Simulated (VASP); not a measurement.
Here is a VASP 6.6.1 calculation.

The input POSCAR:

```
MgO
1.0
    0.0000000000      2.1020659696      2.1020659696
    2.1020659696      0.0000000000      2.1020659696
    2.1020659696      2.1020659696      0.0000000000
Mg O
1 1
Direct
    0.0000000000      0.0000000000      0.0000000000
    0.5000000000      0.5000000000      0.5000000000
```

INCAR.step1

```
SYSTEM = MgO
ALGO = Normal
EDIFF = 1E-5
ENCUT = 660
GGA = PE
GGA_COMPAT = .FALSE.
ISMEAR = -1
LASPH = .TRUE.
LCHARG = .FALSE.
LREAL = .FALSE.
LWAVE = .TRUE.
NBANDS = 11
NELM = 120
PREC = Accurate
SIGMA = 0.05
```

Contents of INCAR.step2:

```
SYSTEM = MgO
ALGO = Normal
EDIFF = 1E-6
ENCUT = 660
GGA_COMPAT = .FALSE.
ISIF = 2
ISMEAR = -1
ISTART = 1
LASPH = .TRUE.
LCHARG = .FALSE.
LMIXTAU = .TRUE.
LREAL = .FALSE.
LWAVE = .FALSE.
METAGGA = R2SCAN
NBANDS = 11
NELM = 120
PREC = Accurate
SIGMA = 0.05
```

Contents of KPOINTS:

```
k-points
0
G
  15 15 15
  0 0 0
```

Potentials or basis: VASP PAW PBE potentials, release 64 (Mg, O).

Run with:

```sh
$ cat potpaw_PBE.64/Mg/POTCAR potpaw_PBE.64/O/POTCAR > POTCAR
$ cp INCAR.step1 INCAR
$ mpirun -np 1 vasp_std > vasp.out
$ cp INCAR.step2 INCAR
$ mpirun -np 1 vasp_std > vasp.out
```

Q: Predict the band gap on the k mesh.

A: 5.67 eV.

Q: Estimate the pressure.

A: -1.4 GPa.

Caveat: the PAW data sets were made with another functional, which shifts forces and pressure a little; an odd mesh through Γ misses points on the zone boundary, where band edges can lie.

Timing: the r2SCAN single point behind this (2 atoms in its input) took 3 min of wall time on one MPI rank of Intel Xeon (Emerald Rapids). The host was shared, so the time is rough.
